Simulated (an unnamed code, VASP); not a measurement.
**Two plane-wave programs on AlN**

```
Al N
1.0
     3.12375    0.00000    0.00000
    -1.56187    2.70525    0.00000
     0.00000    0.00000   15.13223
Al N
6 6
Direct
  0.00000 0.00000 0.99909
  0.33333 0.66667 0.16675
  0.00000 0.00000 0.33288
  0.33333 0.66667 0.49908
  0.00000 0.00000 0.66528
  0.66667 0.33333 0.83295
  0.00000 0.00000 0.12593
  0.33333 0.66667 0.29280
  0.00000 0.00000 0.45896
  0.33333 0.66667 0.62517
  0.00000 0.00000 0.79212
  0.66667 0.33333 0.95900
```

Alike in both runs: functional PBE; k mesh 12 × 12 × 2; occupations gaussian, width 0.02 eV; no spin polarisation.

The unnamed code relaxed the structure, and its values are those at the end. VASP's run is a single point on that final structure, the one shown.

|  | VASP | unnamed code |
| --- | --- | --- |
| version | VASP 6.6.1 | unnamed code |
| potentials or method | VASP PAW PBE potentials, release 64 (Al, N) | scalar-relativistic, plane waves, PAW |
| plane-wave cutoff (eV) | 520 | 420 |
| valence electrons in the cell | 48 | 48 |

The unnamed code gave:

* gap on the k mesh at the Fermi level (eV): 4.01
* least direct gap on the mesh (eV): 4.01
* pressure (GPa): 0.0

Task: Estimate VASP's values.

Result: gap on the k mesh at the Fermi level (eV): 4.02; least direct gap on the mesh (eV): 4.02; pressure (GPa): -0.3.

How long it took:

|  | unnamed code | VASP |
| --- | --- | --- |
| wall time | 250 s | not given |
| run on | 1 thread | 1 core |
| processor | Intel Xeon at 2.5 GHz (Skylake/Cascade Lake) | Intel Xeon Platinum 8559C (Emerald Rapids) |
| launch command | `dft run input.yaml --threads 1 --pin off --max-ram 2560MiB --backend cpu --events-out ev --progress --plain --runs-dir out` | `mpirun -np 1 vasp_std > vasp.out` |

Each time is that of a single run on a host shared with other jobs, which can slow it. The unnamed code's time covers its whole relaxation, of 6 steps. The unnamed code was a development build. These times show the scale of the cost.
